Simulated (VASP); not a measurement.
# Ga2SiS (P3m1) in VASP: notebook

Ga2SiS is run at these levels: PBE; tasks: single point.

Program: VASP 6.6.1. These are calculated values, not measurements. Logs are shortened: lines on timing, memory, paths and dates and some standing lists are left out, and cuts for length are marked.

## (1) The cell of the first run

It takes space group P3m1 (No. 156, trigonal). The conventional cell has a = 3.946 Å, b = 3.946 Å, c = 7.042 Å, α = 90.00°, β = 90.00°, γ = 120.00°. Within 3.0 Å of Ga (site symmetry 3m) lie 1 S at 2.28 Å and 1 Si at 2.67 Å and 3 Ga at 2.79 Å. Within 3.3 Å of Ga (site symmetry 3m) lie 3 Si at 2.51 Å and 3 Ga at 2.79 Å. Within 2.8 Å of Si (site symmetry 3m) lie 1 S at 2.09 Å and 4 Ga at 2.51 to 2.67 Å. S (site symmetry 3m) has 1 Si at 2.09 Å and 1 Ga at 2.28 Å within 2.8 Å.

The cell was generated, and may not be a known phase.

## (2) Single point, PBE

INCAR reads:

```
SYSTEM = Ga2SiS
  PREC = Accurate
  ENCUT = 500
  EDIFF = 1E-6
  ISMEAR = 0
  SIGMA = 0.15
  LREAL = .FALSE.
  LASPH = .TRUE.
  NELM = 120
  ALGO = Normal
  ISIF = 2
  LWAVE = .FALSE.
  LCHARG = .FALSE.
  GGA = PE
  NBANDS = 26
  GGA_COMPAT = .FALSE.
```

KPOINTS reads:

```
regular mesh
0
G
  4 4 3
  0 0 0
```

POSCAR reads:

```
Ga2SiS
1.0
    3.9464886160      0.0000000000      0.0000000000
   -1.9732443080      3.4177593972      0.0000000000
    0.0000000000      0.0000000000      7.0421594798
Ga Si S
2 1 1
Direct
    0.3333333333      0.6666666667      0.0532435274
    0.0000000000      0.0000000000      0.8240551989
    0.3333333333      0.6666666667      0.6738468090
    0.3333333333      0.6666666667      0.3771935547
```

Potentials or basis: VASP PAW PBE potentials, release 64 (Ga_d, Si, S).

Started as:

```console
> cat potpaw_PBE.64/Ga_d/POTCAR potpaw_PBE.64/Si/POTCAR potpaw_PBE.64/S/POTCAR > POTCAR
> mpirun -np 1 vasp_std > vasp.out
```

OUTCAR:

```text
SYSTEM = Ga2SiS
   PREC = Accurate
   ENCUT = 500
   EDIFF = 1E-6
   ISMEAR = 0
   LREAL = .FALSE.
   LASPH = .TRUE.
   NELM = 120
   ISIF = 2
   GGA = PE

 ion  position               nearest neighbor table
   1  0.333  0.667  0.053-   4 2.28   3 2.67   2 2.79   2 2.79   2 2.79
   2  0.000  0.000  0.824-   3 2.51   3 2.51   3 2.51   1 2.79   1 2.79   1 2.79
   3  0.333  0.667  0.674-   4 2.09   2 2.51   2 2.51   2 2.51   1 2.67
   4  0.333  0.667  0.377-   3 2.09   1 2.28

  LATTYP: Found a hexagonal cell.
 ALAT       =     3.9464886160
 C/A-ratio  =     1.7844114515

  Lattice vectors:

 A1 = (   3.9464886160,   0.0000000000,   0.0000000000)
 A2 = (  -1.9732443080,   3.4177593972,   0.0000000000)
 A3 = (   0.0000000000,   0.0000000000,   7.0421594798)

Analysis of symmetry for initial positions (statically):
=====================================================================
 Subroutine PRICEL returns:
 Original cell was already a primitive cell.

 Routine SETGRP: Setting up the symmetry group for a
 hexagonal supercell.

 Subroutine GETGRP returns: Found  6 space group operations
 (whereof  6 operations were pure point group operations)
 out of a pool of 24 trial point group operations.

The static configuration has the point symmetry C_3v.

Analysis of symmetry for dynamics (positions and initial velocities):
=====================================================================
 Subroutine PRICEL returns:
 Original cell was already a primitive cell.

 Routine SETGRP: Setting up the symmetry group for a
 hexagonal supercell.

 Subroutine GETGRP returns: Found  6 space group operations
 (whereof  6 operations were pure point group operations)
 out of a pool of 24 trial point group operations.

The dynamic configuration has the point symmetry C_3v.

 Subroutine INISYM returns: Found  6 space group operations
 (whereof  6 operations are pure point group operations),
 and found     1 'primitive' translations

----------------------------------------------------------------------------------------

                                     Primitive cell

  volume of cell :      94.9857

  direct lattice vectors                    reciprocal lattice vectors
     3.946488616  0.000000000  0.000000000     0.253389810  0.146294675  0.000000000
    -1.973244308  3.417759397  0.000000000     0.000000000  0.292589350  0.000000000
     0.000000000  0.000000000  7.042159480     0.000000000  0.000000000  0.142001896

  length of vectors
     3.946488616  3.946488616  7.042159480     0.292589350  0.292589350  0.142001896

  position of ions in fractional coordinates (direct lattice)
     0.333333333  0.666666667  0.053243527
     0.000000000  0.000000000  0.824055199
     0.333333333  0.666666667  0.673846809
     0.333333333  0.666666667  0.377193555

  ion indices of the primitive-cell ions
   primitive index   ion index
                 1           1
                 2           2
                 3           3
                 4           4

----------------------------------------------------------------------------------------

 KPOINTS: regular mesh

Automatic generation of k-mesh.
 Grid dimensions read from file:
 generate k-points for:    4    4    3

 Generating k-lattice:

  Cartesian coordinates                     Fractional coordinates (reciprocal lattice)
     0.063347452  0.036573669  0.000000000     0.250000000  0.000000000  0.000000000
     0.000000000  0.073147337  0.000000000     0.000000000  0.250000000  0.000000000
     0.000000000  0.000000000  0.047333965     0.000000000  0.000000000  0.333333333

  Length of vectors
     0.073147337  0.073147337  0.047333965

  Shift w.r.t. Gamma in fractional coordinates (k-lattice)
     0.000000000  0.000000000  0.000000000

 Subroutine IBZKPT returns following result:
 ===========================================

 Found      9 irreducible k-points:

 Following reciprocal coordinates:
            Coordinates               Weight
  0.000000  0.000000  0.000000      1.000000
  0.250000 -0.000000  0.000000      6.000000
  0.500000 -0.000000  0.000000      3.000000
  0.250000  0.250000  0.000000      6.000000
  0.000000  0.000000  0.333333      2.000000
  0.250000 -0.000000  0.333333      6.000000
  0.000000  0.250000  0.333333      6.000000
  0.500000 -0.000000  0.333333      6.000000
  0.250000  0.250000  0.333333     12.000000
   k-points           NKPTS =      9   k-points in BZ     NKDIM =      9   number of bands    NBANDS=     26
   number of dos      NEDOS =    301   number of ions     NIONS =      4
   total plane-waves  NPLWV =  48600
   dimension x,y,z NGX =    30 NGY =   30 NGZ =   54
   dimension x,y,z NGXF=    60 NGYF=   60 NGZF=  108
   ions per type =               2   1   1
   NGX,Y,Z   is equivalent  to a cutoff of  12.64, 12.64, 12.75 a.u.
   NGXF,Y,Z  is equivalent  to a cutoff of  25.28, 25.28, 25.50 a.u.
 SYSTEM =  Ga2SiS
   PREC   = accura    normal or accurate (medium, high low for compatibility)
   ISTART =      0    job   : 0-new  1-cont  2-samecut
   ICHARG =      2    charge: 1-file 2-atom 10-const
   ISPIN  =      1    spin polarized calculation?
   LNONCOLLINEAR =      F non collinear calculations
   LSORBIT =      F    spin-orbit coupling
   LASPH  =      T    aspherical Exc in radial PAW
   ENCUT  =  500.0 eV  36.75 Ry    6.06 a.u.   7.20  7.20 12.84*2*pi/ulx,y,z
   NELM   =    120;   NELMIN=  2; NELMDL= -5     # of ELM steps
   EDIFF  = 0.1E-05   stopping-criterion for ELM
   LREAL  =      F    real-space projection
   EDIFFG = 0.1E-04   stopping-criterion for IOM
   NSW    =      0    number of steps for IOM
   IBRION =     -1    ionic relax: 0-MD 1-quasi-New 2-CG
   NFREE  =      0    steps in history (QN), initial steepest desc. (CG)
   ISIF   =      2    stress and relaxation
   ISYM   =      2    0-nonsym 1-usesym 2-fastsym
   POTIM  = 0.5000    time-step for ionic-motion
   TEBEG  =    0.0;   TEEND  =   0.0 temperature during run
   PSTRESS=    0.0 pullay stress
   NELECT =      36.0000    total number of electrons
   NUPDOWN=      -1.0000    fix difference up-down
   EMIN   =  10.00;   EMAX   =-10.00  energy-range for DOS
   EFERMI =   0.00;   METHOD = LEGACY
   ISMEAR =     0;   SIGMA  =   0.15  broadening in eV -4-tet -1-fermi 0-gaus
   EFERMI_NEDOS =   21; number of points for ismear=-14 and -15
   IALGO  =     38    algorithm
   IMIX   =      4    mixing-type and parameters
     AMIX     =   0.40;   BMIX     =  1.00
     AMIX_MAG =   1.60;   BMIX_MAG =  1.00
  volume/ion in A,a.u.               =      23.75       160.25
  Fermi-wavevector in a.u.,A,eV,Ry     =   1.184740  2.238833 19.097248  1.403608
  Thomas-Fermi vector in A             =   2.320948
   LORBIT       =      0    0 simple, 1 ext, 2 COOP (PROOUT), +10 PAW based schemes
   GGA     = PE    functional components
   LHFCALC =     F    Hartree Fock is set to
   AEXX    =    0.0000 exact exchange contribution
   IVDW    =     0    specifies the selected vdW correction
   LEPSILON=     F    determine dielectric tensor
   LRPA    =     F    only Hartree local field effects (RPA)
 non-spin polarized calculation
 Gauss-broadening in eV      SIGMA  =   0.15
  energy-cutoff  :      500.00
  volume of cell :       94.99
 maximum number of plane-waves:      2424
 NGX is ok and might be reduce to    30
   NGX = 15   NGY = 15   NGZ = 25

 number of electron      36.0000010 magnetization

 Free energy of the ion-electron system (eV)
  ---------------------------------------------------
  ext. energy  EPLUGINS =         0.00000000
  ---------------------------------------------------
  free energy    TOTEN  =       -14.64957367 eV

  energy without entropy =      -14.62878892  energy(sigma->0) =      -14.63918130

 E-fermi :   3.4476     XC(G=0):  -9.0963

 val. band max:        3.1855666987   @ k =   0.5000  -0.0000   0.0000
 cond. band min:       3.5410068789   @ k =   0.2500   0.2500   0.3333
 fundamental gap:      0.3554401802
 Fermi energy:         3.4475728194

 k-point     1 :       0.0000    0.0000    0.0000
  band No.  band energies     occupation
      1     -11.8819      2.00000
      2     -11.7263      2.00000
      3     -11.7263      2.00000
      4     -11.6780      2.00000
      5     -11.6780      2.00000
      6     -11.3772      2.00000
[... 18 lines left out ...]
     25       8.7145      0.00000
     26      10.7497      0.00000

 k-point     2 :       0.2500   -0.0000    0.0000
  band No.  band energies     occupation
      1     -11.8726      2.00000
      2     -11.7203      2.00000
      3     -11.7120      2.00000
      4     -11.6794      2.00000
      5     -11.6628      2.00000
      6     -11.3933      2.00000
[... 18 lines left out ...]
     25      10.1959      0.00000
     26      10.3797      0.00000

 k-point     3 :       0.5000   -0.0000    0.0000
  band No.  band energies     occupation
      1     -11.8644      2.00000
      2     -11.7150      2.00000
      3     -11.6945      2.00000
      4     -11.6793      2.00000
      5     -11.6465      2.00000
      6     -11.4080      2.00000
[... 18 lines left out ...]
     25      10.2434      0.00000
     26      11.6373      0.00000

 k-point     4 :       0.2500    0.2500    0.0000
  band No.  band energies     occupation
      1     -11.8634      2.00000
      2     -11.7171      2.00000
      3     -11.6928      2.00000
      4     -11.6722      2.00000
      5     -11.6548      2.00000
      6     -11.4076      2.00000
[... 18 lines left out ...]
     25      10.9135      0.00000
     26      10.9505      0.00000

 k-point     5 :       0.0000    0.0000    0.3333
  band No.  band energies     occupation
      1     -11.8700      2.00000
      2     -11.7263      2.00000
      3     -11.7263      2.00000
      4     -11.6780      2.00000
      5     -11.6780      2.00000
      6     -11.3771      2.00000
[... 18 lines left out ...]
     25       8.4405      0.00000
     26      10.5247      0.00000

 k-point     6 :       0.2500   -0.0000    0.3333
  band No.  band energies     occupation
      1     -11.8606      2.00000
      2     -11.7203      2.00000
      3     -11.7119      2.00000
      4     -11.6794      2.00000
      5     -11.6628      2.00000
      6     -11.3983      2.00000
[... 18 lines left out ...]
     25       9.7479      0.00000
     26      10.2619      0.00000

 k-point     7 :       0.0000    0.2500    0.3333
  band No.  band energies     occupation
      1     -11.8606      2.00000
      2     -11.7202      2.00000
      3     -11.7121      2.00000
      4     -11.6797      2.00000
      5     -11.6628      2.00000
      6     -11.3978      2.00000
[... 18 lines left out ...]
     25       9.8373      0.00000
     26      10.2680      0.00000

 k-point     8 :       0.5000   -0.0000    0.3333
  band No.  band energies     occupation
      1     -11.8518      2.00000
      2     -11.7149      2.00000
      3     -11.6945      2.00000
      4     -11.6798      2.00000
      5     -11.6466      2.00000
      6     -11.4144      2.00000
[... 18 lines left out ...]
     25      10.5848      0.00000
     26      11.3734      0.00000

 k-point     9 :       0.2500    0.2500    0.3333
  band No.  band energies     occupation
      1     -11.8509      2.00000
      2     -11.7170      2.00000
      3     -11.6928      2.00000
      4     -11.6722      2.00000
      5     -11.6550      2.00000
      6     -11.4144      2.00000
[... 18 lines left out ...]
     25       9.7414      0.00000
     26      11.7565      0.00000

------------------------ aborting loop because EDIFF is reached ----------------------------------------

  FORCE on cell =-STRESS in cart. coord.  units (eV):
  Direction    XX          YY          ZZ          XY          YZ          ZX
  --------------------------------------------------------------------------------------
  -------------------------------------------------------------------------------------
  Total        0.0111593      0.0111593      0.0701872      0.0000000      0.0000000      0.0000000
  in kB        0.1882304      0.1882304      1.1838878      0.0000000      0.0000000      0.0000000
  external PRESSURE =       0.5201162 kB  Pullay stress =       0.0000000 kB

 VOLUME and BASIS-vectors are now :
 -----------------------------------------------------------------------------
  energy-cutoff  :      500.00
  volume of cell :       94.99
      direct lattice vectors                 reciprocal lattice vectors
     3.946488616  0.000000000  0.000000000     0.253389810  0.146294675  0.000000000
    -1.973244308  3.417759397  0.000000000     0.000000000  0.292589350  0.000000000
     0.000000000  0.000000000  7.042159480     0.000000000  0.000000000  0.142001896

 POSITION                                       TOTAL-FORCE (eV/Angst)
 -----------------------------------------------------------------------------------
     -0.00000      2.27851      0.37495        -0.000000     -0.000000     -0.007094
      0.00000      0.00000      5.80313         0.000000      0.000000      0.009271
     -0.00000      2.27851      4.74534        -0.000000      0.000000     -0.038261
     -0.00000      2.27851      2.65626        -0.000000      0.000000      0.036083
 -----------------------------------------------------------------------------------
    total drift:                                0.000000      0.000000     -0.001293

  FREE ENERGIE OF THE ION-ELECTRON SYSTEM (eV)
  ---------------------------------------------------
  free  energy   TOTEN  =       -14.6495736749 eV

  energy  without entropy=      -14.6287889173  energy(sigma->0) =      -14.63918130
```

Run time: 25 s. Hardware: 1 thread of Intel Xeon 8481C, shared host; peak memory 0.21 GiB.

What came out:

| Property | Result |
| --- | --- |
| Free energy | -14.6496 eV |
| Pressure | 0.1 GPa |
| Largest force | 0.038 eV/Å |
| Band gap on the k mesh | zero (bands 18 and 19 overlap by 1.37 eV) |

Forces in eV/Å, atoms in the order of the input:
```
Ga   0.000  0.000 -0.007
Ga   0.000  0.000  0.009
Si   0.000  0.000 -0.038
S    0.000  0.000  0.036
```

Caveat: the k points lie up to 0.46 Å⁻¹ apart, too coarse for converged energies and pressures of a metal.

(Part 1 of 2 ends here.)

The gap in the log of VASP goes by the Fermi energy; the results here count the filled bands.